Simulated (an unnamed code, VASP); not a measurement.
## BiH5O5: VASP beside the unnamed code

File INCAR:

```
PREC     = Accurate       # precision mode
ENCUT    = 520            # plane-wave cutoff, eV
EDIFF    = 1E-7           # SCF threshold, eV
ISMEAR   = 0              # smearing method
SIGMA    = 0.01           # smearing width, eV
LREAL    = F              # projectors in reciprocal space
LASPH    = T              # aspherical terms in the spheres
NELM     = 150            # most SCF steps
ALGO     = Normal         # electronic algorithm
ISIF     = 2              # what is computed and relaxed
LWAVE    = F              # write WAVECAR
LCHARG   = F              # write CHGCAR
MAGMOM   = 0 0 0 0 0 0 0 0 0 0 0 0 0 0 0 0 0 0 0 0 0 0 0 0 0 0 0 0 0 0 0 0 0 # initial moments
LORBIT   = 11             # projections on sites
LSORBIT  = T              # spin-orbit coupling
GGA_COMPAT= F            
LORBMOM  = T            
GGA      = PE             # functional
NBANDS   = 71             # bands
```

KPOINTS

```
Automatic mesh
0
Gamma
  1 1 1
```

File POSCAR:

```
BiH5O5
1.0
   13.8600000000      0.0000000000      0.0000000000
    0.0000000000     12.7900000000      0.0000000000
    0.0000000000      0.0000000000     12.7200000000
Bi O H
1 5 5
Direct
    0.4977936500      0.5054386200      0.4534434000
    0.4805945200      0.5002243900      0.6175235800
    0.6511457400      0.4941282300      0.4709229600
    0.5136132800      0.6454112600      0.3709080200
    0.3478059200      0.5140453500      0.4422728000
    0.5090938000      0.3668147000      0.3689300300
    0.5416378100      0.4762056300      0.6464080200
    0.6755800900      0.5504464400      0.5146501600
    0.5820223700      0.6483307300      0.3537735800
    0.3246753200      0.4987333900      0.5128726400
    0.5780137100      0.3518373700      0.3678089600
```

Input for the unnamed code:

```yaml
crystal:
  lattice:
    - [13.86, 0.0, 0.0]
    - [0.0, 12.79, 0.0]
    - [0.0, 0.0, 12.72]
  atoms:
    - { symbol: Bi, position: [0.49779365, 0.50543862, 0.4534434] }
    - { symbol: O, position: [0.48059452, 0.50022439, 0.61752358] }
    - { symbol: H, position: [0.54163781, 0.47620563, 0.64640802] }
    - { symbol: O, position: [0.65114574, 0.49412823, 0.47092296] }
    - { symbol: H, position: [0.67558009, 0.55044644, 0.51465016] }
    - { symbol: O, position: [0.51361328, 0.64541126, 0.37090802] }
    - { symbol: H, position: [0.58202237, 0.64833073, 0.35377358] }
    - { symbol: O, position: [0.34780592, 0.51404535, 0.4422728] }
    - { symbol: H, position: [0.32467532, 0.49873339, 0.51287264] }
    - { symbol: O, position: [0.5090938, 0.3668147, 0.36893003] }
    - { symbol: H, position: [0.57801371, 0.35183737, 0.36780896] }
basis:
  ecutwfc: 420
  ecutrho_ratio: 4
kpoints:
  mp_grid: { grid: [1, 1, 1] }
hamiltonian:
  xc: pbe
scf:
  occupations: { method: gaussian, width: 0.01 }
output:
  forces: true
  eigenvalues: true
  populations: true
  write_density: true
  write_potential: true
  elf: true
  volumetric_format: npy
magnetization:
  noncollinear: true
  spin_orbit: true
```

Alike in both runs: task single point; functional PBE; k mesh 1 × 1 × 1; occupations gaussian, width 0.01 eV; non-collinear spin, spin-orbit coupling.

```csv
,VASP,unnamed code
version,VASP 6.6.1,unnamed code
potentials or method,"VASP PAW PBE potentials, release 64 (Bi_d, O, H)","plane waves, PAW"
plane-wave cutoff (eV),520,420
valence electrons in the cell,50,50
```

```tsv
	VASP	unnamed code	unnamed code less VASP
rms of the force components (eV/Å)	0.194	0.143	-0.0508
```

The unnamed code's warnings: xc potential rough in thin density.

Cost of the runs:

|  | VASP | unnamed code |
| --- | --- | --- |
| wall time | not given | 13 s |
| run on | 1 core | 2 threads |
| processor | Intel Xeon 6975P-C (Granite Rapids) | AMD EPYC 9R45 (Zen 5) |
| launch command | `mpirun -np 1 vasp_ncl > vasp.out` | `dft run input.yaml --threads 2 --pin off --max-ram 5120MiB --backend cpu --events-out ev --progress --plain --runs-dir out` |

Each time is that of a single run on a host shared with other jobs, which can slow it. A run may also have computed things that aren't shown. The unnamed code was a development build.
